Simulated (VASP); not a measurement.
# Ni2SeF2 (P4mm) in VASP: single point with PBE

Aim: the single point of Ni2SeF2 with PBE.

Everything below comes from runs of VASP 6.6.1. Logs are shortened: lines on timing, memory, paths and dates and some standing lists are left out, and cuts for length are marked.

### Step 1. The cell of the first run

Symmetry: P4mm, No. 99, tetragonal system. The conventional cell has a = 3.593 Å, b = 3.593 Å, c = 7.005 Å, α = 90.00°, β = 90.00°, γ = 90.00°. Within 2.7 Å of Ni (site symmetry 4mm) lie 4 F at 1.96 Å and 4 Ni at 2.66 Å. Ni (site symmetry 4mm) has 1 Se at 2.13 Å and 4 F at 2.39 Å and 4 Ni at 2.66 Å within 2.8 Å. Se (site symmetry 4mm) has 1 Ni at 2.13 Å within 2.8 Å. Within 2.6 Å of F (site symmetry 2mm) lie 4 Ni at 1.96 to 2.39 Å and 4 F at 2.54 Å.

The cell was generated, and may not be a known phase.

### Step 2. Single point, PBE, collinear spin, ferromagnetic start

The input, INCAR:

```
ALGO     = Normal         # electronic algorithm
EDIFF    = 1E-6           # SCF threshold, eV
ENCUT    = 600            # plane-wave cutoff, eV
GGA      = PE             # functional
GGA_COMPAT= False        
ISIF     = 2              # what is computed and relaxed
ISMEAR   = 0              # smearing method
ISPIN    = 2              # spin polarisation
LASPH    = True           # aspherical terms in the spheres
LCHARG   = False          # write CHGCAR
LMAXMIX  = 4              # l up to which the mixer works
LORBIT   = 11             # projections on sites
LREAL    = False          # projectors in reciprocal space
LWAVE    = False          # write WAVECAR
MAGMOM   = 2 2 0 0 0      # initial moments
NBANDS   = 32             # bands
NELM     = 200            # most SCF steps
PREC     = Accurate       # precision mode
SIGMA    = 0.15           # smearing width, eV
```

The input, KPOINTS:

```
k-points
0
Gamma
  3 3 2
```

The input, POSCAR:

```
Ni2SeF2
1.0
    3.5928992016      0.0000000000      0.0000000000
    0.0000000000      3.5928992016      0.0000000000
    0.0000000000      0.0000000000      7.0045455039
Ni Se F
2 1 2
Direct
    0.0000000000      0.0000000000      0.8585694397
    0.5000000000      0.5000000000     -0.0265868726
    0.5000000000      0.5000000000      0.2773435516
    0.5000000000      0.0000000000      0.7480202956
    0.0000000000      0.5000000000      0.7480202956
```

Potentials or basis: VASP PAW PBE potentials, release 64 (Ni, Se, F).

On the command line:

```console
$ cat potpaw_PBE.64/Ni/POTCAR potpaw_PBE.64/Se/POTCAR potpaw_PBE.64/F/POTCAR > POTCAR
$ mpirun -np 1 vasp_std > vasp.out
```

OUTCAR:

```text
EDIFF = 1E-6
   ENCUT = 600
   GGA = PE
   ISIF = 2
   ISMEAR = 0
   ISPIN = 2
   LASPH = True
   LORBIT = 11
   LREAL = False
   NELM = 200
   PREC = Accurate

 ion  position               nearest neighbor table
   1  0.000  0.000  0.859-   4 1.96   5 1.96   5 1.96   4 1.96   2 2.66   2 2.66   2 2.66   2 2.66

   2  0.500  0.500  0.973-   3 2.13   4 2.39   5 2.39   4 2.39   5 2.39   1 2.66   1 2.66   1 2.66
                             1 2.66
   3  0.500  0.500  0.277-   2 2.13
   4  0.500  0.000  0.748-   1 1.96   1 1.96   2 2.39   2 2.39
   5  0.000  0.500  0.748-   1 1.96   1 1.96   2 2.39   2 2.39

  LATTYP: Found a simple tetragonal cell.
 ALAT       =     3.5928992016
 C/A-ratio  =     1.9495524675

  Lattice vectors:

 A1 = (   3.5928992016,   0.0000000000,   0.0000000000)
 A2 = (   0.0000000000,   3.5928992016,   0.0000000000)
 A3 = (   0.0000000000,   0.0000000000,   7.0045455039)

Analysis of symmetry for initial positions (statically):
=====================================================================
 Subroutine PRICEL returns:
 Original cell was already a primitive cell.

 Routine SETGRP: Setting up the symmetry group for a
 simple tetragonal supercell.

 Subroutine GETGRP returns: Found  8 space group operations
 (whereof  8 operations were pure point group operations)
 out of a pool of 16 trial point group operations.

The static configuration has the point symmetry C_4v.

Analysis of symmetry for dynamics (positions and initial velocities):
=====================================================================
 Subroutine PRICEL returns:
 Original cell was already a primitive cell.

 Routine SETGRP: Setting up the symmetry group for a
 simple tetragonal supercell.

 Subroutine GETGRP returns: Found  8 space group operations
 (whereof  8 operations were pure point group operations)
 out of a pool of 16 trial point group operations.

The dynamic configuration has the point symmetry C_4v.

Analysis of structural, dynamic, and magnetic symmetry:
=====================================================================
 Subroutine PRICEL returns:
 Original cell was already a primitive cell.

 Routine SETGRP: Setting up the symmetry group for a
 simple tetragonal supercell.

 Subroutine GETGRP returns: Found  8 space group operations
 (whereof  8 operations were pure point group operations)
 out of a pool of 16 trial point group operations.

The overall configuration has the point symmetry C_4v.

 Subroutine INISYM returns: Found  8 space group operations
 (whereof  8 operations are pure point group operations),
 and found     1 'primitive' translations

----------------------------------------------------------------------------------------

                                     Primitive cell

  volume of cell :      90.4212

  direct lattice vectors                    reciprocal lattice vectors
     3.592899202  0.000000000  0.000000000     0.278326762  0.000000000  0.000000000
     0.000000000  3.592899202  0.000000000     0.000000000  0.278326762  0.000000000
     0.000000000  0.000000000  7.004545504     0.000000000  0.000000000  0.142764438

  length of vectors
     3.592899202  3.592899202  7.004545504     0.278326762  0.278326762  0.142764438

  position of ions in fractional coordinates (direct lattice)
     0.000000000  0.000000000  0.858569440
     0.500000000  0.500000000  0.973413127
     0.500000000  0.500000000  0.277343552
     0.500000000  0.000000000  0.748020296
     0.000000000  0.500000000  0.748020296

  ion indices of the primitive-cell ions
   primitive index   ion index
                 1           1
                 2           2
                 3           3
                 4           4
                 5           5

----------------------------------------------------------------------------------------

 KPOINTS: k-points

Automatic generation of k-mesh.
 Grid dimensions read from file:
 generate k-points for:    3    3    2

 Generating k-lattice:

  Cartesian coordinates                     Fractional coordinates (reciprocal lattice)
     0.092775587  0.000000000  0.000000000     0.333333333  0.000000000  0.000000000
     0.000000000  0.092775587  0.000000000     0.000000000  0.333333333  0.000000000
     0.000000000  0.000000000  0.071382219     0.000000000  0.000000000  0.500000000

  Length of vectors
     0.092775587  0.092775587  0.071382219

  Shift w.r.t. Gamma in fractional coordinates (k-lattice)
     0.000000000  0.000000000  0.000000000

 Subroutine IBZKPT returns following result:
 ===========================================

 Found      6 irreducible k-points:

 Following reciprocal coordinates:
            Coordinates               Weight
  0.000000  0.000000  0.000000      1.000000
  0.333333  0.000000  0.000000      4.000000
  0.333333  0.333333  0.000000      4.000000
  0.000000  0.000000  0.500000      1.000000
  0.333333  0.000000  0.500000      4.000000
  0.333333  0.333333  0.500000      4.000000
   k-points           NKPTS =      6   k-points in BZ     NKDIM =      6   number of bands    NBANDS=     32
   number of dos      NEDOS =    301   number of ions     NIONS =      5
   total plane-waves  NPLWV =  50400
   dimension x,y,z NGX =    30 NGY =   30 NGZ =   56
   dimension x,y,z NGXF=    60 NGYF=   60 NGZF=  112
   ions per type =               2   1   2
   NGX,Y,Z   is equivalent  to a cutoff of  13.88, 13.88, 13.29 a.u.
   NGXF,Y,Z  is equivalent  to a cutoff of  27.76, 27.76, 26.58 a.u.
 SYSTEM =  unknown system
   PREC   = accura    normal or accurate (medium, high low for compatibility)
   ISTART =      0    job   : 0-new  1-cont  2-samecut
   ICHARG =      2    charge: 1-file 2-atom 10-const
   ISPIN  =      2    spin polarized calculation?
   LNONCOLLINEAR =      F non collinear calculations
   LSORBIT =      F    spin-orbit coupling
   LASPH  =      T    aspherical Exc in radial PAW
   ENCUT  =  600.0 eV  44.10 Ry    6.64 a.u.   7.18  7.18 13.99*2*pi/ulx,y,z
   NELM   =    200;   NELMIN=  2; NELMDL= -5     # of ELM steps
   EDIFF  = 0.1E-05   stopping-criterion for ELM
   LREAL  =      F    real-space projection
   EDIFFG = 0.1E-04   stopping-criterion for IOM
   NSW    =      0    number of steps for IOM
   IBRION =     -1    ionic relax: 0-MD 1-quasi-New 2-CG
   NFREE  =      0    steps in history (QN), initial steepest desc. (CG)
   ISIF   =      2    stress and relaxation
   ISYM   =      2    0-nonsym 1-usesym 2-fastsym
   POTIM  = 0.5000    time-step for ionic-motion
   TEBEG  =    0.0;   TEEND  =   0.0 temperature during run
   PSTRESS=    0.0 pullay stress
   NELECT =      40.0000    total number of electrons
   NUPDOWN=      -1.0000    fix difference up-down
   EMIN   =  10.00;   EMAX   =-10.00  energy-range for DOS
   EFERMI =   0.00;   METHOD = LEGACY
   ISMEAR =     0;   SIGMA  =   0.15  broadening in eV -4-tet -1-fermi 0-gaus
   EFERMI_NEDOS =   21; number of points for ismear=-14 and -15
   IALGO  =     38    algorithm
   IMIX   =      4    mixing-type and parameters
     AMIX     =   0.40;   BMIX     =  1.00
     AMIX_MAG =   1.60;   BMIX_MAG =  1.00
  volume/ion in A,a.u.               =      18.08       122.04
  Fermi-wavevector in a.u.,A,eV,Ry     =   1.247397  2.357239 21.170667  1.556000
  Thomas-Fermi vector in A             =   2.381531
   LORBIT       =     11    0 simple, 1 ext, 2 COOP (PROOUT), +10 PAW based schemes
   GGA     = PE    functional components
   LHFCALC =     F    Hartree Fock is set to
   AEXX    =    0.0000 exact exchange contribution
   IVDW    =     0    specifies the selected vdW correction
   LEPSILON=     F    determine dielectric tensor
   LRPA    =     F    only Hartree local field effects (RPA)
 spin polarized calculation
 Gauss-broadening in eV      SIGMA  =   0.15
  energy-cutoff  :      600.00
  volume of cell :       90.42
 maximum number of plane-waves:      3026
 NGX is ok and might be reduce to    30

 number of electron      39.9999998 magnetization       2.6666880

 Free energy of the ion-electron system (eV)
  ---------------------------------------------------
  ext. energy  EPLUGINS =         0.00000000
  ---------------------------------------------------
  free energy    TOTEN  =       -20.40650852 eV

  energy without entropy =      -20.34208040  energy(sigma->0) =      -20.37429446

 E-fermi :   1.5774     XC(G=0):  -9.0523

 val. band max:        1.5550367691   @ k =   0.3333   0.3333   0.5000
 cond. band min:       1.5898336082   @ k =   0.3333   0.0000   0.5000
 fundamental gap:      0.0347968391
 Fermi energy:         1.5774086923

 spin component 1

 k-point     1 :       0.0000    0.0000    0.0000
  band No.  band energies     occupation
      1     -22.3885      1.00000
      2     -21.4188      1.00000
      3     -10.9628      1.00000
      4      -5.0117      1.00000
      5      -5.0117      1.00000
      6      -4.8862      1.00000
[... 199 lines left out ...]
     31      13.5621      0.00000
     32      15.0427      0.00000
 Fermi energy:         1.5774086923

 spin component 2

 k-point     1 :       0.0000    0.0000    0.0000
  band No.  band energies     occupation
      1     -22.1694      1.00000
      2     -21.1786      1.00000
      3     -10.8725      1.00000
      4      -4.6920      1.00000
      5      -4.6725      1.00000
      6      -4.6725      1.00000
[... 199 lines left out ...]
     31      13.7243      0.00000
     32      15.1610      0.00000

------------------------ aborting loop because EDIFF is reached ----------------------------------------

  FORCE on cell =-STRESS in cart. coord.  units (eV):
  Direction    XX          YY          ZZ          XY          YZ          ZX
  --------------------------------------------------------------------------------------
  -------------------------------------------------------------------------------------
  Total        0.0359663      0.0359663      0.0409147      0.0000000      0.0000000      0.0000000
  in kB        0.6372884      0.6372884      0.7249704      0.0000000      0.0000000      0.0000000
  external PRESSURE =       0.6665158 kB  Pullay stress =       0.0000000 kB

 VOLUME and BASIS-vectors are now :
 -----------------------------------------------------------------------------
  energy-cutoff  :      600.00
  volume of cell :       90.42
      direct lattice vectors                 reciprocal lattice vectors
     3.592899202  0.000000000  0.000000000     0.278326762  0.000000000  0.000000000
     0.000000000  3.592899202  0.000000000     0.000000000  0.278326762  0.000000000
     0.000000000  0.000000000  7.004545504     0.000000000  0.000000000  0.142764438

 POSITION                                       TOTAL-FORCE (eV/Angst)
 -----------------------------------------------------------------------------------
      0.00000      0.00000      6.01389         0.000000     -0.000000      0.020361
      1.79645      1.79645      6.81832         0.000000      0.000000     -0.062852
      1.79645      1.79645      1.94267         0.000000      0.000000      0.019001
      1.79645      0.00000      5.23954         0.000000     -0.000000      0.011745
      0.00000      1.79645      5.23954         0.000000     -0.000000      0.011745
 -----------------------------------------------------------------------------------
    total drift:                                0.000000      0.000000      0.002652

  FREE ENERGIE OF THE ION-ELECTRON SYSTEM (eV)
  ---------------------------------------------------
  free  energy   TOTEN  =       -20.4065085182 eV

  energy  without entropy=      -20.3420803959  energy(sigma->0) =      -20.37429446

 total charge

# of ion       s       p       d       tot
------------------------------------------
    1        0.335   0.392   8.237   8.963
    2        0.418   0.303   8.349   9.070
    3        1.504   2.126   0.034   3.664
    4        1.741   4.321   0.000   6.063
    5        1.741   4.321   0.000   6.063
--------------------------------------------------
tot          5.738  11.464  16.620  33.822

 magnetization (x)

# of ion       s       p       d       tot
------------------------------------------
    1       -0.006  -0.003   1.435   1.427
    2        0.019   0.001   0.852   0.872
    3        0.001   0.061  -0.000   0.062
    4        0.004   0.111   0.000   0.115
    5        0.004   0.111   0.000   0.115
--------------------------------------------------
tot          0.022   0.282   2.288   2.591
```

It took 68 s on 1 thread of Intel Xeon (Emerald Rapids), shared host; peak memory 0.26 GiB.

What came out:

```
Free energy                                           : -20.4065 eV
Pressure                                              : 0.1 GPa
Largest force                                         : 0.063 eV/Å
Net moment                                            : 2.67 μB per cell
Site moments                                          : Ni +1.43, +0.87; Se +0.06; F +0.12 μB
Valence electrons inside the program's atomic spheres : Ni 8.96, 9.07; Se 3.66; F 6.06
```

Forces on the atoms (eV/Å):
```
Ni   0.000  0.000  0.020
Ni   0.000  0.000 -0.063
Se   0.000  0.000  0.019
F    0.000  0.000  0.012
F    0.000  0.000  0.012
```

Caveat: the k points lie up to 0.58 Å⁻¹ apart; this functional lacks dispersion, which binds layers or chains, so the pressure and a relaxed spacing across them are unreliable; semilocal functionals often make such compounds metallic where correlation or magnetic order opens a gap, which also shifts bond lengths.
